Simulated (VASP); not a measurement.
A run of VASP 6.6.1 is set up as follows.

File POSCAR:

```
Si
1.0
    0.0000000000      2.7135600000      2.7135600000
    2.7135600000      0.0000000000      2.7135600000
    2.7135600000      2.7135600000      0.0000000000
Si
2
Direct
    0.7500000000      0.7500000000      0.7500000000
    0.5000000000      0.5000000000      0.5000000000
```

The input INCAR.step1:

```
SYSTEM = Si
ALGO     = Normal         ! electronic algorithm
EDIFF    = 1E-5           ! SCF threshold, eV
ENCUT    = 400            ! plane-wave cutoff, eV
GGA      = PE             ! functional
GGA_COMPAT= .FALSE.      
ISIF     = 2              ! what is computed and relaxed
ISMEAR   = 0              ! smearing method
LASPH    = .TRUE.         ! aspherical terms in the spheres
LCHARG   = .FALSE.        ! write CHGCAR
LREAL    = .FALSE.        ! projectors in reciprocal space
LWAVE    = .TRUE.         ! write WAVECAR
NBANDS   = 11             ! bands
NELM     = 120            ! most SCF steps
PREC     = Accurate       ! precision mode
SIGMA    = 0.01           ! smearing width, eV
```

File INCAR.step2:

```
SYSTEM = Si
AEXX     = 0.3            ! exact-exchange fraction
ALGO     = Normal         ! electronic algorithm
EDIFF    = 1E-6           ! SCF threshold, eV
ENCUT    = 400            ! plane-wave cutoff, eV
GGA      = PE             ! functional
GGA_COMPAT= .FALSE.      
ISIF     = 2              ! what is computed and relaxed
ISMEAR   = 0              ! smearing method
ISTART   = 1            
LASPH    = .TRUE.         ! aspherical terms in the spheres
LCHARG   = .FALSE.        ! write CHGCAR
LHFCALC  = .TRUE.         ! exact exchange
LREAL    = .FALSE.        ! projectors in reciprocal space
LWAVE    = .FALSE.        ! write WAVECAR
NBANDS   = 11             ! bands
NELM     = 120            ! most SCF steps
PREC     = Accurate       ! precision mode
PRECFOCK = Normal       
SIGMA    = 0.01           ! smearing width, eV
```

The input KPOINTS:

```
k-points
0
G
  4 4 4
  0 0 0
```

Potentials or basis: VASP PAW PBE potentials, release 64 (Si).

The run is started by

```console
$ cat potpaw_PBE.64/Si/POTCAR > POTCAR
$ cp INCAR.step1 INCAR
$ mpirun -np 1 vasp_std > vasp.out
$ cp INCAR.step2 INCAR
$ mpirun -np 1 vasp_std > vasp.out
```

Problem. Estimate the pressure.

Solution. 0.3 GPa.

Problem. Predict the band gap on the k mesh.

Solution. 2.34 eV (least direct gap 4.42 eV).

Caveat: the k points lie up to 0.50 Å⁻¹ apart; the PAW data sets were made with another functional, which shifts forces and pressure a little. A k mesh can miss the band edges.

Run time: the VASP run behind this (2 atoms in its input) took 2.1 min of wall time on one MPI rank of Intel Xeon 8481C. The host was shared with other jobs, which can slow a run.
